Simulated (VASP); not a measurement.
# Ti3N5 in VASP: a series of runs, part 3 of 3

VASP 6.6.1. Earlier steps stand in the parts before.

## 5. Single point, PBE, collinear spin

The input, INCAR:

```
SYSTEM = Ti3N5
ALGO     = Normal         ! electronic algorithm
DIPOL    = 0.5 0.5 0.347
EDIFF    = 1E-6           ! SCF threshold, eV
ENCUT    = 520            ! plane-wave cutoff, eV
GGA      = PE             ! functional
IDIPOL   = 3            
ISIF     = 2              ! what is computed and relaxed
ISMEAR   = 0              ! smearing method
ISPIN    = 2              ! spin polarisation
LASPH    = .True.         ! aspherical terms in the spheres
LCHARG   = .False.        ! write CHGCAR
LDIPOL   = .True.       
LMAXMIX  = 4              ! l up to which the mixer works
LORBIT   = 11             ! projections on sites
LREAL    = .False.        ! projectors in reciprocal space
LWAVE    = .False.        ! write WAVECAR
MAGMOM   = 0 0 0 0 3 0 0 0 ! initial moments
NBANDS   = 44             ! bands
NELM     = 150            ! most SCF steps
PREC     = Accurate       ! precision mode
SIGMA    = 0.1            ! smearing width, eV
```

The input, KPOINTS:

```
k-points
0
Gamma
  9 9 1
  0 0 0
```

The input, POSCAR:

```
Ti3N5
1.0
    3.0028555063      0.0000000000      0.0000000000
   -1.5014277532      2.6005491524      0.0000000000
    0.0000000000      0.0000000000     24.1233847547
N Ti
5 3
Direct
    0.3333333333      0.6666666667      0.1658142106
    0.0000000000      0.0000000000      0.2674509120
    0.6666666667      0.3333333333      0.3654788005
    0.3333333333      0.6666666667      0.4611038156
    0.4444444444      0.5555555556      0.5477417406
    0.6666666667      0.3333333333      0.2166325614
    0.3333333333      0.6666666667      0.3190139885
    0.0000000000      0.0000000000      0.4290633808
```

Potentials or basis: VASP PAW PBE potentials, release 64 (N, Ti_sv).

Launch:

```
> cat potpaw_PBE.64/N/POTCAR potpaw_PBE.64/Ti_sv/POTCAR > POTCAR
> mpirun -np 1 vasp_std > vasp.out
```

OUTCAR:

```text
SYSTEM = Ti3N5
   EDIFF = 1E-6
   ENCUT = 520
   GGA = PE
   ISIF = 2
   ISMEAR = 0
   ISPIN = 2
   LASPH = .True.
   LORBIT = 11
   LREAL = .False.
   NELM = 150
   PREC = Accurate

 ion  position               nearest neighbor table
   1  0.333  0.667  0.166-   6 2.12   6 2.12   6 2.12
   2  0.000  0.000  0.267-   6 2.12   6 2.12   6 2.12   7 2.13   7 2.13   7 2.13
   3  0.667  0.333  0.365-   7 2.06   7 2.06   7 2.06   8 2.31   8 2.31   8 2.31
   4  0.333  0.667  0.461-   8 1.90   8 1.90   8 1.90
   5  0.444  0.556  0.548-
   6  0.667  0.333  0.217-   2 2.12   2 2.12   2 2.12   1 2.12   1 2.12   1 2.12
   7  0.333  0.667  0.319-   3 2.06   3 2.06   3 2.06   2 2.13   2 2.13   2 2.13
   8  0.000  0.000  0.429-   4 1.90   4 1.90   4 1.90   3 2.31   3 2.31   3 2.31

  LATTYP: Found a hexagonal cell.
 ALAT       =     3.0028555063
 C/A-ratio  =     8.0334816990

  Lattice vectors:

 A1 = (   3.0028555063,   0.0000000000,   0.0000000000)
 A2 = (  -1.5014277532,   2.6005491524,   0.0000000000)
 A3 = (   0.0000000000,   0.0000000000,  24.1233847547)

Analysis of symmetry for initial positions (statically):
=====================================================================
 Subroutine PRICEL returns:
 Original cell was already a primitive cell.

 Routine SETGRP: Setting up the symmetry group for a
 hexagonal supercell.

 Subroutine GETGRP returns: Found  2 space group operations
 (whereof  2 operations were pure point group operations)
 out of a pool of 24 trial point group operations.

The static configuration has the point symmetry C_1h.

Analysis of symmetry for dynamics (positions and initial velocities):
=====================================================================
 Subroutine PRICEL returns:
 Original cell was already a primitive cell.

 Routine SETGRP: Setting up the symmetry group for a
 hexagonal supercell.

 Subroutine GETGRP returns: Found  2 space group operations
 (whereof  2 operations were pure point group operations)
 out of a pool of 24 trial point group operations.

The dynamic configuration has the point symmetry C_1h.

Analysis of structural, dynamic, and magnetic symmetry:
=====================================================================
 Subroutine PRICEL returns:
 Original cell was already a primitive cell.

 Routine SETGRP: Setting up the symmetry group for a
 hexagonal supercell.

 Subroutine GETGRP returns: Found  2 space group operations
 (whereof  2 operations were pure point group operations)
 out of a pool of 24 trial point group operations.

The overall configuration has the point symmetry C_1h.

 Subroutine INISYM returns: Found  2 space group operations
 (whereof  2 operations are pure point group operations),
 and found     1 'primitive' translations

----------------------------------------------------------------------------------------

                                     Primitive cell

  volume of cell :     188.3813

  direct lattice vectors                    reciprocal lattice vectors
     3.002855506  0.000000000  0.000000000     0.333016357  0.192267083  0.000000000
[... 114 lines left out ...]
   IALGO  =     38    algorithm
   IMIX   =      4    mixing-type and parameters
     AMIX     =   0.40;   BMIX     =  1.00
     AMIX_MAG =   1.60;   BMIX_MAG =  1.00
  volume/ion in A,a.u.               =      23.55       158.91
  Fermi-wavevector in a.u.,A,eV,Ry     =   1.124188  2.124407 17.195018  1.263798
  Thomas-Fermi vector in A             =   2.260858
   LORBIT       =     11    0 simple, 1 ext, 2 COOP (PROOUT), +10 PAW based schemes
   GGA     = PE    functional components
   LHFCALC =     F    Hartree Fock is set to
   AEXX    =    0.0000 exact exchange contribution
   IVDW    =     0    specifies the selected vdW correction
   LEPSILON=     F    determine dielectric tensor
   LRPA    =     F    only Hartree local field effects (RPA)
 spin polarized calculation
 Gauss-broadening in eV      SIGMA  =   0.10
  energy-cutoff  :      520.00
  volume of cell :      188.38
 maximum number of plane-waves:      5137
   NGX = 11   NGY = 11   NGZ = 89

 dipolmoment           0.000000      0.000000      0.096417 electrons x Angstroem

 number of electron      61.0000012 magnetization       2.8854580

 dipolmoment           0.000000      0.000000     -0.064891 electrons x Angstroem

 Free energy of the ion-electron system (eV)
  ---------------------------------------------------
  ext. energy  EPLUGINS =         0.00000000
  ---------------------------------------------------
  free energy    TOTEN  =       -67.26844442 eV

  energy without entropy =      -67.25833595  energy(sigma->0) =      -67.26339018

 E-fermi :  -0.8747     XC(G=0):  -5.7858

 val. band max:       -0.9102061279   @ k =   0.1111  -0.0000   0.0000
 cond. band min:      -0.8547828678   @ k =   0.3333  -0.0000   0.0000
 fundamental gap:      0.0554232601
 Fermi energy:        -0.8747332142

 spin component 1

 k-point     1 :       0.0000    0.0000    0.0000
  band No.  band energies     occupation
      1     -58.8115      1.00000
      2     -58.2644      1.00000
      3     -57.5130      1.00000
      4     -35.1569      1.00000
      5     -34.8530      1.00000
      6     -34.8529      1.00000
[... 1069 lines left out ...]
     41       2.5261      0.00000
     42       2.9282      0.00000

 [... further k-points ...]

 spin component 2

 k-point     1 :       0.0000    0.0000    0.0000
  band No.  band energies     occupation
      1     -58.8164      1.00000
      2     -58.1228      1.00000
      3     -57.5105      1.00000
      4     -35.1639      1.00000
      5     -34.8553      1.00000
      6     -34.8549      1.00000
[... 1069 lines left out ...]
     41       2.6715      0.00000
     42       3.0200      0.00000

 [... further k-points ...]

 [bands above 42 left out]

------------------------ aborting loop because EDIFF is reached ----------------------------------------

 vacuum level on the upper side and lower side of the slab       (xc-potential included)        -0.722         0.755

  FORCE on cell =-STRESS in cart. coord.  units (eV):
  Direction    XX          YY          ZZ          XY          YZ          ZX
  --------------------------------------------------------------------------------------
  -------------------------------------------------------------------------------------
  Total        2.3059658      2.4355546     -2.9099445      0.1122272     -0.0109756      0.0190104
  in kB       19.6121724     20.7143212    -24.7489938      0.9544889     -0.0933468      0.1616830
  external PRESSURE =       5.1924999 kB  Pullay stress =       0.0000000 kB

 VOLUME and BASIS-vectors are now :
 -----------------------------------------------------------------------------
  energy-cutoff  :      520.00
  volume of cell :      188.38
      direct lattice vectors                 reciprocal lattice vectors
     3.002855506  0.000000000  0.000000000     0.333016357  0.192267083  0.000000000
    -1.501427753  2.600549152  0.000000000     0.000000000  0.384534166  0.000000000
     0.000000000  0.000000000 24.123384755     0.000000000  0.000000000  0.041453553

 POSITION                                       TOTAL-FORCE (eV/Angst)
 -----------------------------------------------------------------------------------
     -0.00000      1.73370      4.00000         0.003026     -0.001747      4.362720
      0.00000      0.00000      6.45182         0.001476     -0.000852      1.254495
      1.50143      0.86685      8.81659        -0.008411      0.004856      0.513594
     -0.00000      1.73370     11.12338        -0.014264      0.008236      0.632238
      0.50048      1.44475     13.21338         0.021716     -0.012538      0.244683
      1.50143      0.86685      5.22591        -0.005016      0.002896     -5.697454
     -0.00000      1.73370      7.69570         0.017234     -0.009950     -0.064659
      0.00000      0.00000     10.35046        -0.015761      0.009100     -1.245617
 -----------------------------------------------------------------------------------
    total drift:                               -0.000001      0.000001     -0.000128

  FREE ENERGIE OF THE ION-ELECTRON SYSTEM (eV)
  ---------------------------------------------------
  free  energy   TOTEN  =       -67.2684444163 eV

  energy  without entropy=      -67.2583359514  energy(sigma->0) =      -67.26339018

 vacuum level on the upper side and lower side of the slab         5.623         7.122

 total charge

# of ion       s       p       d       tot
------------------------------------------
    1        1.311   2.200   0.000   3.511
    2        1.253   2.497   0.000   3.750
    3        1.250   2.478   0.000   3.729
    4        1.300   2.455   0.000   3.754
    5        1.370   1.921   0.000   3.292
    6        2.193   6.225   1.894  10.312
    7        2.198   6.254   1.903  10.355
    8        2.230   6.265   1.981  10.475
--------------------------------------------------
tot         13.105  30.294   5.777  49.177

 magnetization (x)

# of ion       s       p       d       tot
------------------------------------------
    1       -0.000  -0.010   0.000  -0.010
    2        0.000   0.005   0.000   0.005
    3        0.001   0.008   0.000   0.009
    4        0.011  -0.010   0.000   0.002
    5        0.044   1.782   0.000   1.826
    6       -0.000   0.000   0.002   0.002
    7       -0.000   0.000  -0.005  -0.005
    8        0.003   0.002   0.141   0.146
--------------------------------------------------
tot          0.058   1.778   0.139   1.975
```

It took 15 min on 1 thread of Intel Xeon Platinum 8488C (Sapphire Rapids), shared host; peak memory 0.58 GiB.

Results:

- Free energy: -67.2684 eV
- Largest force: 5.697 eV/Å
- Net moment: 2.89 μB per cell
- Site moments: N -0.01, +0.01, +0.00, +1.83 (each value once); Ti +0.00, -0.01, +0.15 μB
- Valence electrons inside the program's atomic spheres: N 3.51, 3.75, 3.73, 3.29 (each value once); Ti 10.31, 10.36, 10.47

Forces on the atoms (eV/Å):
```
N    0.003 -0.002  4.363
N    0.001 -0.001  1.254
N   -0.008  0.005  0.514
N   -0.014  0.008  0.632
N    0.022 -0.013  0.245
Ti  -0.005  0.003 -5.697
Ti   0.017 -0.010 -0.065
Ti  -0.016  0.009 -1.246
```

## 6. Summary

```csv
cell,gap on the mesh (eV),moment (μB),largest force (eV/Å)
"as given, atomic positions A",none,0.00,7.17
"as given, atomic positions B",none,1.10,5.77
"as given, atomic positions C",none,1.03,5.73
"as given, atomic positions D",none,2.89,5.70
```

Alike in all rows: task single point; level PBE; potentials or basis VASP PAW PBE potentials, release 64 (N, Ti_sv); spin collinear; k mesh 9 × 9 × 1; cutoff (eV) 520; smearing gaussian 0.1 eV.

Caveats: the standard files for N, O and F lose accuracy on very short bonds (at least some runs).

Total energies depend on the potentials used, so only differences within one code and one set of settings carry meaning.

The gap in the log of VASP goes by the Fermi energy; the results here count the filled bands.